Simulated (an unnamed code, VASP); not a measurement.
# TePb2Se in VASP and in the unnamed code

File INCAR:

```
PREC = Accurate
ENCUT = 600
EDIFF = 1E-6
ISMEAR = 0
SIGMA = 0.02
LREAL = F
LASPH = T
NELM = 100
ALGO = Normal
ISIF = 3
LWAVE = F
LCHARG = F
GGA = CA
IBRION = 2
NSW = 100
EDIFFG = -0.005
```

KPOINTS

```
regular mesh
0
Gamma
  9 9 9
```

The input POSCAR:

```
TePb2Se
1.0
    2.2470990907      1.2973632649      7.3349964561
   -2.2470990907      1.2973632649      7.3349964561
    0.0000000000     -2.5947265298      7.3349964561
Te Pb Se
1 2 1
Direct
    0.5000000000      0.5000000000      0.5000000000
    0.7446973700      0.7446973700      0.7446973700
    0.2553026300      0.2553026300      0.2553026300
    0.0000000000      0.0000000000      0.0000000000
```

Input for the unnamed code:

```yaml
crystal:
  lattice:
    - [2.2470990907, 1.2973632649, 7.3349964561]
    - [-2.2470990907, 1.2973632649, 7.3349964561]
    - [0.0, -2.5947265298, 7.3349964561]
  atoms:
    - { symbol: Te, position: [0.5, 0.5, 0.5] }
    - { symbol: Pb, position: [0.74469737, 0.74469737, 0.74469737] }
    - { symbol: Pb, position: [0.25530263, 0.25530263, 0.25530263] }
    - { symbol: Se, position: [0.0, 0.0, 0.0] }
basis:
  ecutwfc: 420
kpoints:
  mp_grid: { grid: [9, 9, 9] }
hamiltonian:
  xc: lda
scf:
  occupations: { method: gaussian, width: 0.02 }
output:
  forces: true
  stress: true
  eigenvalues: true
relax:
  adjacent_minimum: "off"
  f_tol: 0.005
  max_steps: 80
  cell: { stress_tol: 0.05 }
```

Alike in both runs: task relaxation of cell and atoms; functional LDA; k mesh 9 × 9 × 9; occupations gaussian, width 0.02 eV; no spin polarisation.

|  | VASP | unnamed code |
| --- | --- | --- |
| version | VASP 6.6.1 | unnamed code |
| potentials or method | VASP PAW LDA potentials, release 64 (Te, Pb_d, Se) | scalar-relativistic, plane waves, PAW |
| plane-wave cutoff (eV) | 600 | 420 |
| valence electrons in the cell | 40 | 60 |

|  | VASP | unnamed code | unnamed code less VASP |
| --- | --- | --- | --- |
| gap on the k mesh at the Fermi level, each at its own relaxed structure (eV) | 0.38 | 0.39 | +0.011 |
| relaxed volume (Å³/atom) | 29.99 | 29.91 | -0.079 |
| relaxed length of the cell vector where the two differ most in proportion (Å) | 7.607 | 7.598 | -0.0084 |

LDA's correlation is that of Perdew and Zunger in VASP and of Perdew and Wang (1992) in the unnamed code. VASP's potentials hold 40 valence electrons a cell and the unnamed code's 60, so a difference there can come from the potentials and not from the codes.

Spin-orbit coupling is off throughout.

How long it took:

- unnamed code: 122 s of wall time on 1 thread of an Arm Neoverse V1, started by `dft run input.yaml --threads 1 --pin off --max-ram 2048MiB --backend cpu --events-out ev --progress --plain --runs-dir out`.

Each run was timed once on a host shared with other jobs, which can slow it. The unnamed code's time covers its whole relaxation, of 5 steps. The unnamed code was a development build. These times show the scale of the cost.
